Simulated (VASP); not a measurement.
Wanted: the native input for a VASP 6.6.1 run.

```
Task                   : electric field gradients
Functional             : PBE
Potentials or basis    : VASP PAW PBE potentials, release 64 (S)
Cutoff                 : 520 eV
k mesh                 : 16 × 16 × 16
Occupations            : fermi-dirac, width 0.03 eV
Spin                   : no spin polarisation
Dipole correction      : no
Further INCAR settings : ALGO = Normal; EDIFF = 1e-08; NBANDS = 9
```

The structure of S lies in POSCAR:

```
S
1.0
    0.0000000000      1.9601560697      1.9601560697
    1.9601560697      0.0000000000      1.9601560697
    1.9601560697      1.9601560697      0.0000000000
S
1
Direct
    0.0000000000      0.0000000000      0.0000000000
```

This cell differs from its parent crystal: volume scaled by 0.95.

The input as run:

INCAR

```
PREC     = Accurate       # precision mode
ENCUT    = 520            # plane-wave cutoff, eV
EDIFF    = 1E-8           # SCF threshold, eV
ISMEAR   = -1             # smearing method
SIGMA    = 0.03           # smearing width, eV
LREAL    = F              # projectors in reciprocal space
LASPH    = T              # aspherical terms in the spheres
NELM     = 60             # most SCF steps
ALGO     = Normal         # electronic algorithm
ISIF     = 2              # what is computed and relaxed
LWAVE    = F              # write WAVECAR
LCHARG   = F              # write CHGCAR
GGA      = PE             # functional
LEFG     = T            
NBANDS   = 9              # bands
```

KPOINTS

```
Automatic mesh
0
Gamma
  16 16 16
```

Potentials or basis: VASP PAW PBE potentials, release 64 (S).

Run with:

```console
$ cat potpaw_PBE.64/S/POTCAR > POTCAR
$ mpirun -np 1 vasp_std > vasp.out
```

Results of the run:

The pressure is 4.5 GPa and the band gap on the k mesh is zero (band 3 reaches 11.65 eV, above the bottom of band 4 at 5.43 eV).

Caveat: without QUAD_EFG the Cq values of the log hold for a quadrupole moment of 1 mb, not for the nuclei.

It took 14 s on 1 thread of Intel(R) Xeon(R) Platinum 8488C (Sapphire Rapids), with other jobs on the host, peak memory 0.14 GiB.
